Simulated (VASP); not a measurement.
ZrS (zincblende type): single point with PBE+U

Crystal: ZrS (zincblende type).

```
CELL_PARAMETERS angstrom
0.00000 2.11741 2.11741
2.11741 0.00000 2.11741
2.11741 2.11741 0.00000
ATOMIC_POSITIONS crystal
Zr 0.00000 0.00000 0.00000
S 0.25000 0.25000 0.25000
```

- Program: VASP 6.6.1
- Task: single point
- Functional: PBE
- Potentials or basis: VASP PAW PBE potentials, release 64 (Zr_sv, S)
- Cutoff: 520 eV
- k mesh: 16 × 16 × 16
- Occupations: fermi-dirac, width 0.05 eV
- Spin: no spin polarisation
- Hubbard terms: Zr d U = 5.0 eV
- Dipole correction: no
- Further INCAR settings: ALGO = Normal; EDIFF = 1e-06; NBANDS = 16

```
Pressure               : 467.4 GPa
Band gap on the k mesh : zero (band 9 reaches 21.92 eV, above the bottom of band 10 at 18.65 eV)
```

Levels at points of the mesh, in eV from the Fermi level:
```csv
k point,band 5,band 6,band 7,band 8,band 9,band 10,band 11,band 12,band 13,band 14
"(0.00, 0.00, 0.00)",-15.73,-8.62,-8.62,-8.62,0.03,0.03,3.35,7.37,7.37,7.37
"(0.50, 0.00, 0.00)",-13.80,-7.30,-7.30,-4.47,2.46,2.46,3.52,4.93,5.22,5.22
"(0.50, 0.50, 0.00)",-12.97,-10.64,-1.73,-1.73,-1.14,3.27,3.27,5.25,5.52,10.00
```

Eigenvalues of the final occupation matrices:
| site | spin | trace | eigenvalues |
| --- | --- | --- | --- |
| site 1 d | 1 | 2.15 | 0.32 0.32 0.51 0.51 0.51 |
| site 1 d | 2 | 2.15 | 0.32 0.32 0.51 0.51 0.51 |

Run time: 34 s on 1 thread of Intel(R) Xeon(R) Platinum 8488C (Sapphire Rapids), with other jobs on the host, peak memory 0.17 GiB.

Caveat: U without spin polarisation on a metal has little footing.
